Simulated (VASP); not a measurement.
Write the native input for VASP 6.6.1 that does the following.

| Quantity | Value |
| --- | --- |
| Task | relaxation of cell and atoms |
| Functional | PBE |
| Potentials or basis | VASP PAW PBE potentials, release 64 (H, Mo_sv) |
| Cutoff | 600 eV |
| k mesh | 8 × 6 × 6 |
| Occupations | gaussian, width 0.2 eV |
| Spin | no spin polarisation |
| Dipole correction | no |
| Further INCAR settings | ALGO = Normal; EDIFF = 1e-06; IBRION = 2; EDIFFG = -0.025; NSW = 80; ISIF = 3 |

The structure of MoH3 lies in POSCAR:

```
MoH3
1.0
    0.0237806610     -0.0413812062      2.9307805734
    4.5842117390     -0.0501017128      0.0369258578
   -2.3354952255      4.0036215442     -0.0741097613
H Mo
6 2
Direct
    0.7068020109      0.9849542979      0.6868461485
    0.7302634029      0.7094044777      0.1144120067
    0.7537680911      0.3452206647      0.2492078023
    0.2613263937      0.1320180824      0.3707380843
    0.2226864552      0.2220867380      0.8803718895
    0.2158823695      0.5879764515      0.7020788015
    0.7983410939      0.3440933992      0.6731364256
    0.3109301829      0.6742458886      0.3232088415
```

The input as run:

INCAR

```
SYSTEM = MoH3
  PREC = Accurate
  ENCUT = 600
  EDIFF = 1E-6
  ISMEAR = 0
  SIGMA = 0.2
  LREAL = .FALSE.
  LASPH = .TRUE.
  NELM = 60
  ALGO = Normal
  ISIF = 3
  LWAVE = .FALSE.
  LCHARG = .FALSE.
  GGA = PE
  IBRION = 2
  NSW = 80
  EDIFFG = -0.025
```

KPOINTS

```
regular mesh
0
G
  8 6 6
  0 0 0
```

Potentials or basis: VASP PAW PBE potentials, release 64 (H, Mo_sv).

Run with:

```console
$ cat potpaw_PBE.64/H/POTCAR potpaw_PBE.64/Mo_sv/POTCAR > POTCAR
$ mpirun -np 1 vasp_std > vasp.out
```

Results of the run:

```
Relaxed volume                        : 6.77 Å³/atom
Relaxed cell                          : a = 2.959 Å, b = 4.601 Å, c = 4.594 Å, α = 120.03°, β = 90.07°, γ = 89.96°
Space group after relaxing (to 0.1 Å) : P6_3/m (No. 176)
Energy gained by relaxing             : 130.4 meV/atom
Ionic steps                           : 18
Pressure after relaxing               : -0.1 GPa
Largest force after relaxing          : 0.019 eV/Å
Band gap on the k mesh                : zero (bands 17 and 18 overlap by 1.83 eV)
```

It took 46 min on 1 thread of Oxide Virtual Turin-like Processor (shared host), peak memory 0.3 GiB.
